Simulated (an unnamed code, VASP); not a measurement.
**CsPbBr3 in VASP and in the unnamed code**

The input INCAR:

```
SYSTEM = CsPbBr3
PREC     = Accurate       ! precision mode
ENCUT    = 520            ! plane-wave cutoff, eV
EDIFF    = 1E-6           ! SCF threshold, eV
ISMEAR   = 0              ! smearing method
SIGMA    = 0.02           ! smearing width, eV
LREAL    = .FALSE.        ! projectors in reciprocal space
LASPH    = .TRUE.         ! aspherical terms in the spheres
NELM     = 60             ! most SCF steps
ALGO     = Normal         ! electronic algorithm
ISIF     = 2              ! what is computed and relaxed
LWAVE    = .FALSE.        ! write WAVECAR
LCHARG   = .FALSE.        ! write CHGCAR
GGA      = PE             ! functional
NBANDS   = 30             ! bands
```

KPOINTS

```
Automatic mesh
0
G
  6 6 6
  0 0 0
```

POSCAR

```
CsPbBr3
1.0
    5.8520860413      0.0000000000      0.0000000000
    0.0000000000      5.8520860413      0.0000000000
    0.0000000000      0.0000000000      5.8520860413
Cs Pb Br
1 1 3
Direct
    0.0000000000      0.0000000000      0.0000000000
    0.5000000000      0.5000000000      0.5000000000
    0.0000000000      0.5000000000      0.5000000000
    0.5000000000      0.0000000000      0.5000000000
    0.5000000000      0.5000000000      0.0000000000
```

Input for the unnamed code:

```yaml
crystal:
  lattice:
    - [5.8520860413, 0.0, 0.0]
    - [0.0, 5.8520860413, 0.0]
    - [0.0, 0.0, 5.8520860413]
  atoms:
    - { symbol: Cs, position: [0.0, 0.0, 0.0] }
    - { symbol: Pb, position: [0.5, 0.5, 0.5] }
    - { symbol: Br, position: [0.0, 0.5, 0.5] }
    - { symbol: Br, position: [0.5, 0.0, 0.5] }
    - { symbol: Br, position: [0.5, 0.5, 0.0] }
basis:
  ecutwfc: 420
kpoints:
  mp_grid: { grid: [6, 6, 6] }
  band_path:
    path:
      - [[0.0, 0.0, 0.0], [0.0, 0.5, 0.0], [0.5, 0.5, 0.0], [0.0, 0.0, 0.0], [0.5, 0.5, 0.5], [0.0, 0.5, 0.0]]
      - [[0.5, 0.5, 0.5], [0.5, 0.5, 0.0]]
    npoints: 12
hamiltonian:
  xc: pbe
scf:
  occupations: { method: gaussian, width: 0.02 }
  n_extra_bands: 6
output:
  forces: true
  stress: true
  eigenvalues: true
```

Alike in both runs: task single point; functional PBE; k mesh 6 × 6 × 6; occupations gaussian, width 0.02 eV; no spin polarisation.

```csv
,VASP,unnamed code
version,VASP 6.6.1,unnamed code
potentials or method,"VASP PAW PBE potentials, release 64 (Cs_sv, Pb_d, Br)","scalar-relativistic, plane waves, PAW"
plane-wave cutoff (eV),520,420
valence electrons in the cell,44,44
```

|  | VASP | unnamed code | unnamed code less VASP |
| --- | --- | --- | --- |
| gap on the k mesh at the Fermi level (eV) | 1.49 | 1.49 | -0.006 |
| least direct gap on the mesh (eV) | 1.49 | 1.49 | -0.006 |
| pressure (GPa) | 1.7 | 1.7 | +0.01 |

The functional is the same, so the differences come from potentials, cutoffs and numerics.

Neither program's run includes spin-orbit coupling.

How long it took:

|  | VASP | unnamed code |
| --- | --- | --- |
| wall time | not given | 17 s |
| run on | 1 core | 2 threads |
| processor | virtual AMD Turin | AMD EPYC 7571 |
| launch command | `mpirun -np 1 vasp_std > vasp.out` | `dft run input.yaml --threads 2 --pin off --max-ram 5120MiB --backend cpu --events-out ev --progress --plain --runs-dir out` |

Each run was timed once on a host shared with other jobs, which can slow it. A time includes anything else that the run computed. The unnamed code was a development build. These times show the scale of the cost.
